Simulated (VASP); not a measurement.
# NbTe (Cmmm) in VASP: notebook

The runs below take NbTe through single point, with PBE.

All numbers are computed with VASP 6.6.1; they aren't measurements. Logs are shortened: lines on timing, memory, paths and dates and some standing lists are left out, and cuts for length are marked.

### 1 The cell of the first run

Symmetry: Cmmm, No. 65, orthorhombic system. Conventional cell: a = 3.733 Å, b = 5.281 Å, c = 5.233 Å, α = 90.00°, β = 90.00°, γ = 90.00°. Nb (site symmetry mmm) has 8 Te at 3.21 to 3.72 Å and 6 Nb at 3.23 to 3.73 Å within 4.2 Å. Within 4.2 Å of Te (site symmetry mmm) lie 8 Nb at 3.21 to 3.72 Å and 6 Te at 3.23 to 3.73 Å.

The cell was generated, and may not be a known phase.

### 2 Single point, PBE

Contents of INCAR:

```
PREC = Accurate ; ENCUT = 500
EDIFF = 1E-6 ; ISMEAR = 0
SIGMA = 0.1 ; LREAL = False
LASPH = True ; NELM = 120
ALGO = Normal ; ISIF = 2
LWAVE = False ; LCHARG = False
GGA = PE ; NBANDS = 16
GGA_COMPAT = False
```

Contents of KPOINTS:

```
regular mesh
0
Gamma
  6 6 4
```

Contents of POSCAR:

```
NbTe
1.0
    1.8664491800     -2.6404555000      0.0000000000
    1.8664491800      2.6404555000      0.0000000000
    0.0000000000      0.0000000000      5.2327169300
Nb Te
1 1
Direct
    0.0000000000      0.0000000000      0.0000000000
    0.5000000000      0.5000000000      0.5000000000
```

Potentials or basis: VASP PAW PBE potentials, release 64 (Nb_sv, Te).

The run is started by

```
$ cat potpaw_PBE.64/Nb_sv/POTCAR potpaw_PBE.64/Te/POTCAR > POTCAR
$ mpirun -np 1 vasp_std > vasp.out
```

OUTCAR:

```text
PREC = Accurate
   ENCUT = 500
   EDIFF = 1E-6
   ISMEAR = 0
   LREAL = False
   LASPH = True
   NELM = 120
   ISIF = 2
   GGA = PE

 ion  position               nearest neighbor table
   1  0.000  0.000  0.000-   2 3.21   2 3.21   2 3.21   2 3.21
   2  0.500  0.500  0.500-   1 3.21   1 3.21   1 3.21   1 3.21

  LATTYP: Found a base centered orthorhombic cell.
 ALAT       =     3.7328983600
 B/A-ratio  =     1.4146945592
 C/A-ratio  =     1.4017839291

  Lattice vectors:

 A1 = (   1.8664491800,  -2.6404555000,   0.0000000000)
 A2 = (   1.8664491800,   2.6404555000,   0.0000000000)
 A3 = (   0.0000000000,   0.0000000000,   5.2327169300)

Analysis of symmetry for initial positions (statically):
=====================================================================
 Subroutine PRICEL returns:
 Original cell was already a primitive cell.

 Routine SETGRP: Setting up the symmetry group for a
 base centered orthorhombic supercell.

 Subroutine GETGRP returns: Found  8 space group operations
 (whereof  8 operations were pure point group operations)
 out of a pool of  8 trial point group operations.

The static configuration has the point symmetry D_2h.

Analysis of symmetry for dynamics (positions and initial velocities):
=====================================================================
 Subroutine PRICEL returns:
 Original cell was already a primitive cell.

 Routine SETGRP: Setting up the symmetry group for a
 base centered orthorhombic supercell.

 Subroutine GETGRP returns: Found  8 space group operations
 (whereof  8 operations were pure point group operations)
 out of a pool of  8 trial point group operations.

The dynamic configuration has the point symmetry D_2h.

 Subroutine INISYM returns: Found  8 space group operations
 (whereof  8 operations are pure point group operations),
 and found     1 'primitive' translations

----------------------------------------------------------------------------------------

                                     Primitive cell

  volume of cell :      51.5765

  direct lattice vectors                    reciprocal lattice vectors
     1.866449180 -2.640455500  0.000000000     0.267888355 -0.189361267  0.000000000
     1.866449180  2.640455500  0.000000000     0.267888355  0.189361267  0.000000000
     0.000000000  0.000000000  5.232716930     0.000000000  0.000000000  0.191105312

  length of vectors
     3.233517866  3.233517866  5.232716930     0.328057709  0.328057709  0.191105312

  position of ions in fractional coordinates (direct lattice)
     0.000000000  0.000000000  0.000000000
     0.500000000  0.500000000  0.500000000

  ion indices of the primitive-cell ions
   primitive index   ion index
                 1           1
                 2           2

----------------------------------------------------------------------------------------

 KPOINTS: regular mesh

Automatic generation of k-mesh.
 Grid dimensions read from file:
 generate k-points for:    6    6    4

 Generating k-lattice:

  Cartesian coordinates                     Fractional coordinates (reciprocal lattice)
     0.044648059 -0.031560211  0.000000000     0.166666667  0.000000000  0.000000000
     0.044648059  0.031560211  0.000000000     0.000000000  0.166666667  0.000000000
     0.000000000  0.000000000  0.047776328     0.000000000  0.000000000  0.250000000

  Length of vectors
     0.054676285  0.054676285  0.047776328

  Shift w.r.t. Gamma in fractional coordinates (k-lattice)
     0.000000000  0.000000000  0.000000000

 Subroutine IBZKPT returns following result:
 ===========================================

 Found     39 irreducible k-points:

 Following reciprocal coordinates:
            Coordinates               Weight
  0.000000  0.000000  0.000000      1.000000
  0.166667 -0.000000  0.000000      4.000000
  0.333333  0.000000  0.000000      4.000000
  0.500000  0.000000  0.000000      2.000000
  0.166667  0.166667  0.000000      2.000000
  0.333333  0.166667  0.000000      4.000000
[... 16 lines left out ...]
  0.333333  0.333333  0.250000      4.000000
  0.500000  0.333333  0.250000      8.000000
 [... further k-points ...]
   k-points           NKPTS =     39   k-points in BZ     NKDIM =     39   number of bands    NBANDS=     16
   number of dos      NEDOS =    301   number of ions     NIONS =      2
   total plane-waves  NPLWV =  23040
   dimension x,y,z NGX =    24 NGY =   24 NGZ =   40
   dimension x,y,z NGXF=    48 NGYF=   48 NGZF=   80
   ions per type =               1   1
   NGX,Y,Z   is equivalent  to a cutoff of  12.34, 12.34, 12.71 a.u.
   NGXF,Y,Z  is equivalent  to a cutoff of  24.68, 24.68, 25.42 a.u.
 SYSTEM =  unknown system
   PREC   = accura    normal or accurate (medium, high low for compatibility)
   ISTART =      0    job   : 0-new  1-cont  2-samecut
   ICHARG =      2    charge: 1-file 2-atom 10-const
   ISPIN  =      1    spin polarized calculation?
   LNONCOLLINEAR =      F non collinear calculations
   LSORBIT =      F    spin-orbit coupling
   LASPH  =      T    aspherical Exc in radial PAW
   ENCUT  =  500.0 eV  36.75 Ry    6.06 a.u.   5.90  5.90  9.54*2*pi/ulx,y,z
   NELM   =    120;   NELMIN=  2; NELMDL= -5     # of ELM steps
   EDIFF  = 0.1E-05   stopping-criterion for ELM
   LREAL  =      F    real-space projection
   EDIFFG = 0.1E-04   stopping-criterion for IOM
   NSW    =      0    number of steps for IOM
   IBRION =     -1    ionic relax: 0-MD 1-quasi-New 2-CG
   NFREE  =      0    steps in history (QN), initial steepest desc. (CG)
   ISIF   =      2    stress and relaxation
   ISYM   =      2    0-nonsym 1-usesym 2-fastsym
   POTIM  = 0.5000    time-step for ionic-motion
   TEBEG  =    0.0;   TEEND  =   0.0 temperature during run
   PSTRESS=    0.0 pullay stress
   NELECT =      19.0000    total number of electrons
   NUPDOWN=      -1.0000    fix difference up-down
   EMIN   =  10.00;   EMAX   =-10.00  energy-range for DOS
   EFERMI =   0.00;   METHOD = LEGACY
   ISMEAR =     0;   SIGMA  =   0.10  broadening in eV -4-tet -1-fermi 0-gaus
   EFERMI_NEDOS =   21; number of points for ismear=-14 and -15
   IALGO  =     38    algorithm
   IMIX   =      4    mixing-type and parameters
     AMIX     =   0.40;   BMIX     =  1.00
     AMIX_MAG =   1.60;   BMIX_MAG =  1.00
  volume/ion in A,a.u.               =      25.79       174.03
  Fermi-wavevector in a.u.,A,eV,Ry     =   1.173569  2.217724 18.738816  1.377264
  Thomas-Fermi vector in A             =   2.309980
   LORBIT       =      0    0 simple, 1 ext, 2 COOP (PROOUT), +10 PAW based schemes
   GGA     = PE    functional components
   LHFCALC =     F    Hartree Fock is set to
   AEXX    =    0.0000 exact exchange contribution
   IVDW    =     0    specifies the selected vdW correction
   LEPSILON=     F    determine dielectric tensor
   LRPA    =     F    only Hartree local field effects (RPA)
 non-spin polarized calculation
 Gauss-broadening in eV      SIGMA  =   0.10
  energy-cutoff  :      500.00
  volume of cell :       51.58
 maximum number of plane-waves:      1336
   NGX = 11   NGY = 11   NGZ = 19

 number of electron      19.0000000 magnetization

 Free energy of the ion-electron system (eV)
  ---------------------------------------------------
  ext. energy  EPLUGINS =         0.00000000
  ---------------------------------------------------
  free energy    TOTEN  =       -11.84882529 eV

  energy without entropy =      -11.82731190  energy(sigma->0) =      -11.83806860

 E-fermi :   8.6896     XC(G=0): -10.6160

 val. band max:        8.6740493503   @ k =  -0.3333   0.3333   0.2500
 cond. band min:       8.7022227067   @ k =   0.3333   0.1667   0.0000
 fundamental gap:      0.0281733564
 Fermi energy:         8.6895639806

 k-point     1 :       0.0000    0.0000    0.0000
  band No.  band energies     occupation
      1     -46.9104      2.00000
      2     -23.0680      2.00000
      3     -22.7199      2.00000
      4     -22.6527      2.00000
      5      -4.9137      2.00000
      6       4.0700      2.00000
[... 8 lines left out ...]
     15      16.4807      0.00000
     16      16.7981      0.00000

 k-point     2 :       0.1667   -0.0000    0.0000
  band No.  band energies     occupation
      1     -46.9040      2.00000
      2     -23.0589      2.00000
      3     -22.7719      2.00000
      4     -22.6782      2.00000
      5      -4.5235      2.00000
      6       4.1832      2.00000
[... 8 lines left out ...]
     15      16.4199      0.00000
     16      16.9188      0.00000

 k-point     3 :       0.3333    0.0000    0.0000
  band No.  band energies     occupation
      1     -46.8911      2.00000
      2     -23.0408      2.00000
      3     -22.9117      2.00000
      4     -22.6911      2.00000
      5      -3.4812      2.00000
      6       3.7869      2.00000
[... 8 lines left out ...]
     15      13.9003      0.00000
     16      15.1467      0.00000

 k-point     4 :       0.5000    0.0000    0.0000
  band No.  band energies     occupation
      1     -46.8847      2.00000
      2     -23.0317      2.00000
      3     -22.9835      2.00000
      4     -22.6943      2.00000
      5      -2.6578      2.00000
      6       2.1513      2.00000
[... 8 lines left out ...]
     15      11.8568      0.00000
     16      14.4513      0.00000

 k-point     5 :       0.1667    0.1667    0.0000
  band No.  band energies     occupation
      1     -46.8968      2.00000
      2     -23.0481      2.00000
      3     -22.8048      2.00000
      4     -22.7373      2.00000
      5      -3.9223      2.00000
      6       4.2820      2.00000
[... 8 lines left out ...]
     15      15.6405      0.00000
     16      17.7263      0.00000

 k-point     6 :       0.3333    0.1667    0.0000
  band No.  band energies     occupation
      1     -46.8847      2.00000
      2     -23.0317      2.00000
      3     -22.9137      2.00000
      4     -22.7663      2.00000
      5      -2.8294      2.00000
      6       3.3546      2.00000
[... 8 lines left out ...]
     15      13.0322      0.00000
     16      15.9759      0.00000

 k-point     7 :       0.5000    0.1667    0.0000
  band No.  band energies     occupation
      1     -46.8799      2.00000
      2     -23.0263      2.00000
      3     -22.9706      2.00000
      4     -22.7558      2.00000
      5      -2.4820      2.00000
      6       2.6979      2.00000
[... 8 lines left out ...]
     15      13.1613      0.00000
     16      15.1296      0.00000

 k-point     8 :      -0.3333    0.1667    0.0000
  band No.  band energies     occupation
      1     -46.8871      2.00000
      2     -23.0372      2.00000
      3     -22.8911      2.00000
      4     -22.7458      2.00000
      5      -3.5176      2.00000
      6       4.7359      2.00000
[... 8 lines left out ...]
     15      15.0649      0.00000
     16      15.6528      0.00000

 k-point     9 :      -0.1667    0.1667    0.0000
  band No.  band energies     occupation
      1     -46.8992      2.00000
      2     -23.0535      2.00000
      3     -22.7568      2.00000
      4     -22.7418      2.00000
      5      -4.3747      2.00000
      6       4.4065      2.00000
[... 8 lines left out ...]
     15      15.9423      0.00000
     16      16.9795      0.00000
[... 172 lines left out ...]
 k-point    19 :       0.3333    0.1667    0.2500
  band No.  band energies     occupation
      1     -46.8847      2.00000
      2     -23.0327      2.00000
      3     -22.9136      2.00000
      4     -22.7662      2.00000
      5      -2.8467      2.00000
      6       3.5409      2.00000
[... 8 lines left out ...]
     15      14.1720      0.00000
     16      16.4210      0.00000

 k-point    20 :       0.5000    0.1667    0.2500
  band No.  band energies     occupation
      1     -46.8799      2.00000
      2     -23.0272      2.00000
      3     -22.9704      2.00000
      4     -22.7557      2.00000
      5      -2.4978      2.00000
      6       2.8590      2.00000
[... 8 lines left out ...]
     15      13.3205      0.00000
     16      15.9093      0.00000

 k-point    21 :      -0.3333    0.1667    0.2500
  band No.  band energies     occupation
      1     -46.8871      2.00000
      2     -23.0381      2.00000
      3     -22.8910      2.00000
      4     -22.7457      2.00000
      5      -3.4575      2.00000
      6       4.1566      2.00000
[... 8 lines left out ...]
     15      14.5747      0.00000
     16      15.9761      0.00000

 k-point    22 :      -0.1667    0.1667    0.2500
  band No.  band energies     occupation
      1     -46.8992      2.00000
      2     -23.0546      2.00000
      3     -22.7567      2.00000
      4     -22.7418      2.00000
      5      -4.2849      2.00000
      6       3.4205      2.00000
[... 8 lines left out ...]
     15      15.7891      0.00000
     16      16.8341      0.00000

 k-point    23 :       0.3333    0.3333    0.2500
  band No.  band energies     occupation
      1     -46.8743      2.00000
      2     -23.0199      2.00000
      3     -22.9117      2.00000
      4     -22.8773      2.00000
      5      -1.9897      2.00000
      6       3.9860      2.00000
[... 8 lines left out ...]
     15      14.4543      0.00000
     16      16.0480      0.00000

 k-point    24 :       0.5000    0.3333    0.2500
  band No.  band energies     occupation
      1     -46.8702      2.00000
      2     -23.0162      2.00000
      3     -22.9692      2.00000
      4     -22.8517      2.00000
      5      -1.9427      2.00000
      6       3.4586      2.00000
[... 8 lines left out ...]
     15      13.7140      0.00000
     16      14.6306      0.00000

 [... further k-points ...]

------------------------ aborting loop because EDIFF is reached ----------------------------------------

  FORCE on cell =-STRESS in cart. coord.  units (eV):
  Direction    XX          YY          ZZ          XY          YZ          ZX
  --------------------------------------------------------------------------------------
  -------------------------------------------------------------------------------------
  Total       -3.8407985     -2.3069141     -6.1169385     -0.0000000      0.0000000      0.0000000
  in kB     -119.3108234    -71.6621351   -190.0169922     -0.0000000      0.0000000      0.0000000
  external PRESSURE =    -126.9966503 kB  Pullay stress =       0.0000000 kB

 VOLUME and BASIS-vectors are now :
 -----------------------------------------------------------------------------
  energy-cutoff  :      500.00
  volume of cell :       51.58
      direct lattice vectors                 reciprocal lattice vectors
     1.866449180 -2.640455500  0.000000000     0.267888355 -0.189361267  0.000000000
     1.866449180  2.640455500  0.000000000     0.267888355  0.189361267  0.000000000
     0.000000000  0.000000000  5.232716930     0.000000000  0.000000000  0.191105312

 POSITION                                       TOTAL-FORCE (eV/Angst)
 -----------------------------------------------------------------------------------
      0.00000      0.00000      0.00000         0.000000      0.000000      0.000000
      1.86645      0.00000      2.61636         0.000000      0.000000      0.000000
 -----------------------------------------------------------------------------------
    total drift:                                0.000000     -0.000000      0.000000

  FREE ENERGIE OF THE ION-ELECTRON SYSTEM (eV)
  ---------------------------------------------------
  free  energy   TOTEN  =       -11.8488252895 eV

  energy  without entropy=      -11.8273119034  energy(sigma->0) =      -11.83806860
```

Wall time 20 s (1 thread of Intel Xeon 8481C, shared host); peak memory 0.18 GiB.

What came out:

- Free energy: -11.8488 eV
- Pressure: -12.7 GPa
- Band gap on the k mesh: zero (an odd number of electrons rules out a gap without spin polarisation)

Levels at points of the mesh, in eV from the Fermi level:
| k point | band 7 | band 8 | band 9 | band 10 | band 11 | band 12 | band 13 | band 14 |
| --- | --- | --- | --- | --- | --- | --- | --- | --- |
| (0.00, 0.00, 0.00) | -3.37 | -1.06 | 0.85 | 0.95 | 1.13 | 1.20 | 1.52 | 2.44 |
| (0.50, 0.00, 0.00) | -4.22 | -2.11 | 0.87 | 0.88 | 1.71 | 1.76 | 2.64 | 2.94 |
| (0.50, 0.50, 0.00) | -2.25 | -2.02 | -1.71 | -1.58 | -0.28 | 0.22 | 3.01 | 3.39 |
| (0.00, 0.00, 0.50) | -1.86 | -1.03 | -0.41 | 1.14 | 1.33 | 2.71 | 3.27 | 4.52 |
| (0.50, 0.00, 0.50) | -3.44 | -2.40 | -0.49 | -0.44 | 0.95 | 1.14 | 1.87 | 4.59 |
| (0.50, 0.50, 0.50) | -3.94 | -2.98 | -0.57 | 0.17 | 0.93 | 1.58 | 2.82 | 2.94 |

Caveat: the stress differs along the axes, from -19 to -7 GPa; spin-orbit coupling is left out, which moves the levels of the heavy elements; an odd number of electrons without spin polarisation forces a metal; a magnetic or distorted state may lie lower.

### 3 Single point, PBE, collinear spin

This run uses another cell than the first one, of 21.44 Å³/atom.

Contents of INCAR:

```
SYSTEM = NbTe
PREC     = Accurate       ! precision mode
ENCUT    = 500            ! plane-wave cutoff, eV
EDIFF    = 1E-6           ! SCF threshold, eV
ISMEAR   = 0              ! smearing method
SIGMA    = 0.1            ! smearing width, eV
LREAL    = .FALSE.        ! projectors in reciprocal space
LASPH    = .TRUE.         ! aspherical terms in the spheres
NELM     = 200            ! most SCF steps
ALGO     = Normal         ! electronic algorithm
ISIF     = 2              ! what is computed and relaxed
LWAVE    = .FALSE.        ! write WAVECAR
LCHARG   = .TRUE.         ! write CHGCAR
ISPIN    = 2              ! spin polarisation
MAGMOM   = 1 0            ! initial moments
LORBIT   = 11             ! projections on sites
LMAXMIX  = 4              ! l up to which the mixer works
GGA      = PE             ! functional
LELF     = .TRUE.         ! ELF
LVHAR    = .TRUE.       
NBANDS   = 20             ! bands
GGA_COMPAT= .FALSE.
```

Contents of KPOINTS:

```
Automatic mesh
0
G
  6 6 4
  0 0 0
```

Contents of POSCAR:

```
NbTe
1.0
    1.7546202186     -2.7042834349      0.0000000000
    1.7546202186      2.7042834349      0.0000000000
    0.0000000000      0.0000000000      4.5179228861
Nb Te
1 1
Direct
    0.0000000000      0.0000000000      0.0000000000
    0.5000000000      0.5000000000      0.5000000000
```

Potentials or basis: VASP PAW PBE potentials, release 64 (Nb_sv, Te).

The run is started by

```
$ cat potpaw_PBE.64/Nb_sv/POTCAR potpaw_PBE.64/Te/POTCAR > POTCAR
$ mpirun -np 1 vasp_std > vasp.out
```

Run time: 72 s. Hardware: 1 thread of Intel Xeon 8481C, shared host; peak memory 0.2 GiB.

It converged, with:

```yaml
Free_energy: -12.5673 eV
Pressure: -0.2 GPa
Net_moment: 0.00 μB per cell
Valence_electrons_inside_the_program's_atomic_spheres: Nb 10.60; Te 3.41
```

Stress tensor (GPa, compression positive):
```
-0.21  0.00  0.00
 0.00 -0.19  0.00
 0.00  0.00 -0.31
```

Levels at points of the mesh, in eV from the Fermi level:
Spin up:
```tsv
k point	band 7	band 8	band 9	band 10	band 11	band 12	band 13	band 14
(0.00, 0.00, 0.00)	-3.58	-1.05	0.15	0.43	0.95	1.51	2.09	2.70
(0.50, 0.00, 0.00)	-5.30	-3.11	0.50	0.95	2.03	2.58	3.55	3.69
(0.50, 0.50, 0.00)	-2.65	-2.20	-2.15	-2.00	-0.55	1.01	2.87	3.83
(0.00, 0.00, 0.50)	-1.76	-1.69	-0.97	0.25	1.20	2.40	5.00	6.27
(0.50, 0.00, 0.50)	-4.16	-2.98	-0.41	-0.16	0.10	0.92	2.16	4.92
(0.50, 0.50, 0.50)	-5.46	-3.75	-0.69	0.20	1.22	2.87	3.15	3.26
```
Spin down:
```
           k point  band 6  band 7  band 8  band 9  band 10  band 11  band 12  band 13  band 14  band 15
(0.00, 0.00, 0.00)   -4.65   -3.58   -1.05    0.15     0.43     0.95     1.51     2.09     2.70     8.50
(0.50, 0.00, 0.00)   -7.71   -5.30   -3.11    0.50     0.95     2.03     2.58     3.55     3.69     4.49
(0.50, 0.50, 0.00)   -6.79   -2.65   -2.20   -2.15    -2.00    -0.55     1.01     2.87     3.83     5.66
(0.00, 0.00, 0.50)   -7.56   -1.76   -1.69   -0.97     0.25     1.20     2.40     5.00     6.27     7.24
(0.50, 0.00, 0.50)   -6.68   -4.16   -2.98   -0.41    -0.16     0.10     0.92     2.16     4.92     6.81
(0.50, 0.50, 0.50)   -7.28   -5.46   -3.75   -0.69     0.20     1.22     2.87     3.15     3.26     4.02
```

Caveat: spin-orbit coupling is left out, which moves the levels of the heavy elements.

The gap in the log of VASP goes by the Fermi energy; the results here count the filled bands.